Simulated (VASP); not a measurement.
# PaSb (P4_2/mmc) in VASP: a series of runs, part 2 of 2

VASP 6.6.1.

## 3. Single point, LDA, collinear spin

Input file INCAR:

```
SYSTEM = PaSb
PREC     = Accurate       ! precision mode
ENCUT    = 520            ! plane-wave cutoff, eV
EDIFF    = 1E-7           ! SCF threshold, eV
ISMEAR   = 0              ! smearing method
SIGMA    = 0.05           ! smearing width, eV
LREAL    = .FALSE.        ! projectors in reciprocal space
LASPH    = .TRUE.         ! aspherical terms in the spheres
NELM     = 150            ! most SCF steps
ALGO     = Normal         ! electronic algorithm
ISIF     = 2              ! what is computed and relaxed
LWAVE    = .FALSE.        ! write WAVECAR
LCHARG   = .FALSE.        ! write CHGCAR
ISPIN    = 2              ! spin polarisation
MAGMOM   = 2 2 0 0        ! initial moments
LORBIT   = 11             ! projections on sites
LMAXMIX  = 6              ! l up to which the mixer works
NBANDS   = 30             ! bands
```

Input file KPOINTS:

```
regular mesh
0
G
  4 4 4
  0 0 0
```

Input file POSCAR:

```
PaSb
1.0
    5.3720309160      0.0000000000      0.0000000000
    0.0000000000      5.3720309160      0.0000000000
    0.0000000000      0.0000000000      6.6881910794
Pa Sb
2 2
Direct
    0.0000000000      0.5000000000      0.0000000000
    0.5000000000      0.0000000000      0.5000000000
    0.0000000000      0.0000000000      0.2500000000
    0.0000000000      0.0000000000      0.7500000000
```

Potentials or basis: VASP PAW LDA potentials, release 64 (Pa, Sb).

Command:

```
$ cat potpaw_LDA.64/Pa/POTCAR potpaw_LDA.64/Sb/POTCAR > POTCAR
$ mpirun -np 1 vasp_std > vasp.out
```

OUTCAR:

```text
SYSTEM = PaSb
   PREC = Accurate
   ENCUT = 520
   EDIFF = 1E-7
   ISMEAR = 0
   LREAL = .FALSE.
   LASPH = .TRUE.
   NELM = 150
   ISIF = 2
   ISPIN = 2
   LORBIT = 11

 ion  position               nearest neighbor table
   1  0.000  0.500  0.000-   3 3.16   4 3.16   3 3.16   4 3.16
   2  0.500  0.000  0.500-   3 3.16   4 3.16   3 3.16   4 3.16
   3  0.000  0.000  0.250-   1 3.16   2 3.16   1 3.16   2 3.16   4 3.34   4 3.34
   4  0.000  0.000  0.750-   1 3.16   2 3.16   1 3.16   2 3.16   3 3.34   3 3.34

  LATTYP: Found a simple tetragonal cell.
 ALAT       =     5.3720309160
 C/A-ratio  =     1.2450023434

  Lattice vectors:

 A1 = (   5.3720309160,   0.0000000000,   0.0000000000)
 A2 = (   0.0000000000,   5.3720309160,   0.0000000000)
 A3 = (   0.0000000000,   0.0000000000,   6.6881910794)

Analysis of symmetry for initial positions (statically):
=====================================================================
 Subroutine PRICEL returns:
 Original cell was already a primitive cell.

 Routine SETGRP: Setting up the symmetry group for a
 simple tetragonal supercell.

 Subroutine GETGRP returns: Found 16 space group operations
 (whereof  8 operations were pure point group operations)
 out of a pool of 16 trial point group operations.

The static configuration has the point symmetry D_2h.
 The point group associated with its full space group is D_4h.

Analysis of symmetry for dynamics (positions and initial velocities):
=====================================================================
 Subroutine PRICEL returns:
 Original cell was already a primitive cell.

 Routine SETGRP: Setting up the symmetry group for a
 simple tetragonal supercell.

 Subroutine GETGRP returns: Found 16 space group operations
 (whereof  8 operations were pure point group operations)
[... 161 lines left out ...]

  energy without entropy =      -25.52409069  energy(sigma->0) =      -25.54281302

 E-fermi :   4.3691     XC(G=0):  -8.3069

 val. band max:        4.3664583275   @ k =   0.0000   0.0000   0.0000
 cond. band min:       4.3730230673   @ k =   0.5000   0.5000   0.0000
 fundamental gap:      0.0065647397
 Fermi energy:         4.3691195119

 spin component 1

 k-point     1 :       0.0000    0.0000    0.0000
  band No.  band energies     occupation
      1     -38.3906      1.00000
      2     -38.3885      1.00000
      3     -15.0275      1.00000
      4     -15.0275      1.00000
      5     -15.0017      1.00000
      6     -14.9431      1.00000
[... 583 lines left out ...]
     29       4.5851      0.00000
     30       4.5851      0.00000
 Fermi energy:         4.3691195119

 spin component 2

 k-point     1 :       0.0000    0.0000    0.0000
  band No.  band energies     occupation
      1     -37.7428      1.00000
      2     -37.7406      1.00000
      3     -14.4828      1.00000
      4     -14.4697      1.00000
      5     -14.4697      1.00000
      6     -14.3838      1.00000
[... 583 lines left out ...]
     29       5.2413      0.00000
     30       5.4645      0.00000

------------------------ aborting loop because EDIFF is reached ----------------------------------------

  FORCE on cell =-STRESS in cart. coord.  units (eV):
  Direction    XX          YY          ZZ          XY          YZ          ZX
  --------------------------------------------------------------------------------------
  -------------------------------------------------------------------------------------
  Total       -8.6218833     -8.6218833     -3.9309293      0.0000000      0.0000000      0.0000000
  in kB      -71.5693451    -71.5693451    -32.6302298      0.0000000      0.0000000      0.0000000
  external PRESSURE =     -58.5896400 kB  Pullay stress =       0.0000000 kB

 VOLUME and BASIS-vectors are now :
 -----------------------------------------------------------------------------
  energy-cutoff  :      520.00
  volume of cell :      193.01
      direct lattice vectors                 reciprocal lattice vectors
     5.372030916  0.000000000  0.000000000     0.186149338  0.000000000  0.000000000
     0.000000000  5.372030916  0.000000000     0.000000000  0.186149338  0.000000000
     0.000000000  0.000000000  6.688191079     0.000000000  0.000000000  0.149517259

 POSITION                                       TOTAL-FORCE (eV/Angst)
 -----------------------------------------------------------------------------------
      0.00000      2.68602      0.00000        -0.000000      0.000000     -0.000000
      2.68602      0.00000      3.34410        -0.000000      0.000000     -0.000000
      0.00000      0.00000      1.67205        -0.000000      0.000000     -0.000000
      0.00000      0.00000      5.01614         0.000000      0.000000      0.000000
 -----------------------------------------------------------------------------------
    total drift:                                0.000000      0.000000     -0.000000

  FREE ENERGIE OF THE ION-ELECTRON SYSTEM (eV)
  ---------------------------------------------------
  free  energy   TOTEN  =       -25.5615353508 eV

  energy  without entropy=      -25.5240906870  energy(sigma->0) =      -25.54281302

 total charge

# of ion       s       p       d       f       tot
--------------------------------------------------
    1        2.138   5.778   0.840   1.580  10.336
    2        2.138   5.778   0.840   1.580  10.336
    3        1.150   1.359   0.026   0.000   2.536
    4        1.150   1.359   0.026   0.000   2.536
--------------------------------------------------
tot          6.577  14.274   1.733   3.160  25.743

 magnetization (x)

# of ion       s       p       d       f       tot
--------------------------------------------------
    1        0.017   0.014   0.215   1.138   1.385
    2        0.017   0.014   0.215   1.138   1.385
    3       -0.005  -0.024   0.006   0.000  -0.023
    4       -0.005  -0.024   0.006   0.000  -0.023
--------------------------------------------------
tot          0.024  -0.020   0.443   2.276   2.723
```

OSZICAR:

```text
N       E                     dE             d eps       ncg     rms          rms(c)
DAV:   1     0.378426846109E+03    0.37843E+03   -0.13185E+04  2160   0.104E+03
DAV:   2     0.353763138272E+02   -0.34305E+03   -0.33273E+03  2754   0.273E+02
DAV:   3    -0.213514022176E+02   -0.56728E+02   -0.54206E+02  2478   0.113E+02
[... 14 lines left out ...]
DAV:  18    -0.255615268888E+02    0.38761E-05   -0.12697E-04  3950   0.522E-02    0.587E-02
DAV:  19    -0.255615359044E+02   -0.90156E-05   -0.47330E-05  3944   0.280E-02    0.256E-02
DAV:  20    -0.255615353175E+02    0.58690E-06   -0.47211E-06  3798   0.119E-02    0.119E-02
DAV:  21    -0.255615354002E+02   -0.82654E-07   -0.44915E-06  3614   0.679E-03    0.697E-03
DAV:  22    -0.255615353508E+02    0.49396E-07   -0.76790E-07  2962   0.397E-03
   1 F= -.25561535E+02 E0= -.25542813E+02  d E =-.374447E-01  mag=     3.7478
```

It took 5.4 min on 1 thread of Intel Xeon Platinum 8259CL at 2.50GHz (Skylake/Cascade Lake), shared host; peak memory 0.34 GiB.

Results:

```
Free energy                                           : -25.5615 eV
Pressure                                              : -5.9 GPa
Net moment                                            : 3.75 μB per cell
Site moments                                          : Pa +1.39; Sb -0.02 μB
Valence electrons inside the program's atomic spheres : Pa 10.34; Sb 2.54
```

Caveat: the cell stands under tension; spin-orbit coupling is left out, which moves the levels of the heavy elements.

## 4. Single point, LDA, collinear spin (32.11 Å³/atom)

This run uses another cell than the first one, of 32.11 Å³/atom.

Input file INCAR:

```
  ALGO = Normal
  EDIFF = 1E-6
  ENCUT = 520
  ISIF = 2
  ISMEAR = 0
  ISPIN = 2
  LASPH = T
  LCHARG = F
  LMAXMIX = 6
  LORBIT = 11
  LREAL = F
  LWAVE = F
  MAGMOM = 0.65 0.65 0 0
  NBANDS = 30
  NELM = 150
  PREC = Accurate
  SIGMA = 0.05
```

Input file KPOINTS:

```
k-points
0
Gamma
  4 4 4
```

Input file POSCAR:

```
PaSb
1.0
    3.7080219779      0.0000000000      0.0000000000
    0.0000000000      3.7080219779      0.0000000000
    0.0000000000      0.0000000000      9.3423871898
Pa Sb
2 2
Direct
    0.0000000000      0.5000000000      0.0000000000
    0.5000000000      0.0000000000      0.5000000000
    0.0000000000      0.0000000000      0.2500000000
    0.0000000000      0.0000000000      0.7500000000
```

Potentials or basis: VASP PAW LDA potentials, release 64 (Pa, Sb).

Command:

```
$ cat potpaw_LDA.64/Pa/POTCAR potpaw_LDA.64/Sb/POTCAR > POTCAR
$ mpirun -np 1 vasp_std > vasp.out
```

OUTCAR:

```text
EDIFF = 1E-6
   ENCUT = 520
   ISIF = 2
   ISMEAR = 0
   ISPIN = 2
   LASPH = T
   LORBIT = 11
   LREAL = F
   NELM = 150
   PREC = Accurate

 ion  position               nearest neighbor table
   1  0.000  0.500  0.000-   3 2.98   4 2.98   3 2.98   4 2.98
   2  0.500  0.000  0.500-   3 2.98   4 2.98   3 2.98   4 2.98
   3  0.000  0.000  0.250-   1 2.98   2 2.98   1 2.98   2 2.98
   4  0.000  0.000  0.750-   1 2.98   2 2.98   1 2.98   2 2.98

  LATTYP: Found a simple tetragonal cell.
 ALAT       =     3.7080219779
 C/A-ratio  =     2.5195069623

  Lattice vectors:

 A1 = (   3.7080219779,   0.0000000000,   0.0000000000)
 A2 = (   0.0000000000,   3.7080219779,   0.0000000000)
 A3 = (   0.0000000000,   0.0000000000,   9.3423871898)

Analysis of symmetry for initial positions (statically):
[... 1389 lines left out ...]

  FORCE on cell =-STRESS in cart. coord.  units (eV):
  Direction    XX          YY          ZZ          XY          YZ          ZX
  --------------------------------------------------------------------------------------
  -------------------------------------------------------------------------------------
  Total       -0.0177510     -0.0177510      0.6405435      0.0000000      0.0000000      0.0000000
  in kB       -0.2214074     -0.2214074      7.9894471      0.0000000      0.0000000      0.0000000
  external PRESSURE =       2.5155441 kB  Pullay stress =       0.0000000 kB

 VOLUME and BASIS-vectors are now :
 -----------------------------------------------------------------------------
  energy-cutoff  :      520.00
  volume of cell :      128.45
      direct lattice vectors                 reciprocal lattice vectors
     3.708021978  0.000000000  0.000000000     0.269685564  0.000000000  0.000000000
     0.000000000  3.708021978  0.000000000     0.000000000  0.269685564  0.000000000
     0.000000000  0.000000000  9.342387190     0.000000000  0.000000000  0.107039023

 POSITION                                       TOTAL-FORCE (eV/Angst)
 -----------------------------------------------------------------------------------
      0.00000      1.85401      0.00000         0.000000      0.000000     -0.000000
      1.85401      0.00000      4.67119         0.000000      0.000000     -0.000000
      0.00000      0.00000      2.33560         0.000000     -0.000000     -0.000000
      0.00000      0.00000      7.00679        -0.000000      0.000000      0.000000
 -----------------------------------------------------------------------------------
    total drift:                               -0.000000      0.000000      0.000000

  FREE ENERGIE OF THE ION-ELECTRON SYSTEM (eV)
  ---------------------------------------------------
  free  energy   TOTEN  =       -27.8496207659 eV

  energy  without entropy=      -27.8348470920  energy(sigma->0) =      -27.84223393

 total charge

# of ion       s       p       d       f       tot
--------------------------------------------------
    1        2.186   5.819   1.265   1.334  10.604
    2        2.186   5.819   1.265   1.334  10.604
    3        1.164   1.405   0.037   0.000   2.606
    4        1.164   1.405   0.037   0.000   2.606
--------------------------------------------------
tot          6.701  14.447   2.604   2.668  26.420

 magnetization (x)

# of ion       s       p       d       f       tot
--------------------------------------------------
    1        0.010   0.008   0.066   0.376   0.462
    2        0.010   0.008   0.066   0.376   0.462
    3       -0.002  -0.006   0.002   0.000  -0.006
    4       -0.002  -0.006   0.002   0.000  -0.006
--------------------------------------------------
tot          0.018   0.005   0.136   0.753   0.912
```

Run time: 2.9 min. Hardware: 1 thread of Intel Xeon Platinum 8259CL at 2.50GHz (Skylake/Cascade Lake), shared host; peak memory 0.27 GiB.

Results:

* Free energy: -27.8496 eV
* Pressure: 0.3 GPa
* Net moment: 1.13 μB per cell
* Site moments: Pa +0.46; Sb -0.01 μB
* Valence electrons inside the program's atomic spheres: Pa 10.60; Sb 2.61

Stress tensor (GPa, compression positive):
```
-0.02  0.00  0.00
 0.00 -0.02  0.00
 0.00  0.00  0.80
```

Caveat: the k points lie up to 0.42 Å⁻¹ apart; spin-orbit coupling is left out, which moves the levels of the heavy elements.

## 5. Single point, LDA, collinear spin (32.11 Å³/atom)

This run uses another cell than the first one, of 32.11 Å³/atom.

Input file INCAR:

```
  ALGO = Normal
  EDIFF = 1E-6
  ENCUT = 500
  GGA_COMPAT = False
  ISIF = 2
  ISMEAR = 0
  ISPIN = 2
  LASPH = True
  LCHARG = False
  LMAXMIX = 6
  LORBIT = 11
  LREAL = False
  LWAVE = False
  MAGMOM = 0.65 0.65 0 0
  NBANDS = 40
  NELM = 200
  PREC = Accurate
  SIGMA = 0.05
```

KPOINTS is that of step 4.

POSCAR is that of step 4.

Potentials or basis: VASP PAW LDA potentials, release 64 (Pa, Sb_d_GW).

Command:

```
$ cat potpaw_LDA.64/Pa/POTCAR potpaw_LDA.64/Sb_d_GW/POTCAR > POTCAR
$ mpirun -np 1 vasp_std > vasp.out
```

Run time: 8.9 min. Hardware: 1 thread of Intel Xeon Platinum 8175M at 2.50GHz (Skylake/Cascade Lake), shared host; peak memory 0.3 GiB.

The run converged. Its results:

| Property | Result |
| --- | --- |
| Free energy | -27.8735 eV |
| Pressure | 0.1 GPa |
| Net moment | 1.14 μB per cell |
| Site moments | Pa +0.47; Sb -0.01 μB |
| Valence electrons inside the program's atomic spheres | Pa 10.60; Sb 12.94 |

Stress tensor (GPa, compression positive):
```
-0.06  0.00  0.00
 0.00 -0.06  0.00
 0.00  0.00  0.55
```

Levels at points of the mesh, in eV from the Fermi level:
Spin up:
```
           k point  band 26  band 27  band 28  band 29  band 30  band 31  band 32  band 33
(0.00, 0.00, 0.00)    -0.67    -0.67    -0.31    -0.31    -0.03     0.12     0.27     0.31
(0.50, 0.00, 0.00)    -0.21    -0.10    -0.08    -0.01     0.20     0.24     0.30     0.45
(0.50, 0.50, 0.00)    -0.77    -0.76    -0.76    -0.72     0.05     0.24     0.32     0.34
(0.00, 0.00, 0.50)    -0.58    -0.45    -0.45    -0.35    -0.35     0.16     0.16     0.47
(0.50, 0.00, 0.50)    -0.15    -0.15    -0.11    -0.05     0.05     0.20     0.35     0.36
(0.50, 0.50, 0.50)    -1.86    -0.35    -0.35     0.11     0.11     0.28     0.28     0.33
```
Spin down:
```tsv
k point	band 24	band 25	band 26	band 27	band 28	band 29	band 30	band 31	band 32	band 33
(0.00, 0.00, 0.00)	-1.18	-1.08	-0.63	-0.63	-0.16	-0.16	0.14	0.29	0.41	0.43
(0.50, 0.00, 0.00)	-2.10	-0.69	-0.13	0.04	0.14	0.22	0.38	0.42	0.53	0.60
(0.50, 0.50, 0.00)	-2.02	-2.02	-0.67	-0.64	-0.64	-0.60	0.28	0.52	0.53	0.55
(0.00, 0.00, 0.50)	-1.23	-0.51	-0.51	-0.32	-0.32	-0.24	-0.24	0.33	0.33	0.67
(0.50, 0.00, 0.50)	-1.02	-0.72	-0.09	-0.01	0.00	0.18	0.25	0.39	0.53	0.55
(0.50, 0.50, 0.50)	-2.95	-1.79	-1.79	-0.24	-0.24	0.24	0.24	0.53	0.53	0.54
```

Caveat: the k points lie up to 0.42 Å⁻¹ apart; spin-orbit coupling is left out, which moves the levels of the heavy elements.

## 6. Overview

```csv
task,potentials or basis,cell,cutoff (eV),gap on the mesh (eV),pressure (GPa),moment (μB)
relaxation of shape and atoms at fixed volume,"VASP PAW LDA potentials, release 64 (Pa, Sb)","relaxed from a = 5.372, b = 5.372, c = 6.688 Å, 4 atoms",600,none,-7.1,3.22
single point,"VASP PAW LDA potentials, release 64 (Pa, Sb)","a = 5.372, b = 5.372, c = 6.688 Å, 4 atoms",520,none,-5.9,3.75
single point,"VASP PAW LDA potentials, release 64 (Pa, Sb)","a = 3.708, b = 3.708, c = 9.342 Å, 4 atoms",520,none,0.3,1.13
single point,"VASP PAW LDA potentials, release 64 (Pa, Sb_d_GW)","a = 3.708, b = 3.708, c = 9.342 Å, 4 atoms",500,none,0.1,1.14
```

Alike in all rows: level LDA; spin collinear; k mesh 4 × 4 × 4; smearing gaussian 0.05 eV.

Caveats: some runs use coarse meshes; spin-orbit coupling is left out, which moves the levels of the heavy elements; the highest band is partly filled, so the run has too few bands (at least some runs); a cell axis changed by over 15 % at a fixed basis, so the end point is rough (at least some runs); the cell stands under tension (at least some runs).

Total energies depend on the potentials used, so only differences within one code and one set of settings carry meaning.
